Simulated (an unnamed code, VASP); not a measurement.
**AlGaN2 in VASP and in the unnamed code**

```
Al Ga N
1.0
     3.11529    0.00000    0.00000
     0.00000    3.11529    0.00000
     0.00000    0.00000    4.27472
Al Ga N
1 1 2
Direct
  0.50000 0.50000 0.50000
  0.00000 0.00000 0.00000
  0.50000 0.00000 0.74005
  0.00000 0.50000 0.25995
```

Change from the starting cell: strain +0.000 along x and y, -0.025 along z, atoms carried along.

Alike in both runs: task single point; functional LDA; k mesh 8 × 8 × 6; occupations gaussian, width 0.05 eV; no spin polarisation.

```csv
,VASP,unnamed code
version,VASP 6.6.1,unnamed code
potentials or method,"VASP PAW LDA potentials, release 64 (Al, Ga_d, N_h)","scalar-relativistic, plane waves, PAW"
plane-wave cutoff (eV),1330,420
valence electrons in the cell,26,26
```

The unnamed code gave:

- gap on the k mesh at the Fermi level (eV): 3.28
- least direct gap on the mesh (eV): 3.28
- pressure (GPa): 5.4
- traceless stress, the component that is largest in VASP (GPa): 1.97
- rms of the force components (eV/Å): 0.023

Q: Estimate VASP's values.

A: gap on the k mesh at the Fermi level (eV): 3.29; least direct gap on the mesh (eV): 3.29; pressure (GPa): 6.3; traceless stress, the component that is largest in VASP (GPa): 1.95; rms of the force components (eV/Å): 0.035.

LDA's correlation is that of Perdew and Zunger in VASP and of Perdew and Wang (1992) in the unnamed code. Atom by atom the forces differ by 0.012 eV/Å (rms over components).

Run times:

|  | VASP | unnamed code |
| --- | --- | --- |
| wall time | not given | 1.4 s |
| run on | 1 core | 2 threads |
| processor | Intel Xeon Platinum 8488C (Sapphire Rapids) | Intel Xeon Platinum 8375C (Ice Lake) |
| launch command | `mpirun -np 1 vasp_std > vasp.out` | `dft run input.yaml --threads 2 --pin off --max-ram 5120MiB --backend cpu --events-out ev --progress --plain --runs-dir out` |

Each run was timed once on a shared host, so it is rough. A time includes anything else that the run computed. The unnamed code was a development build.
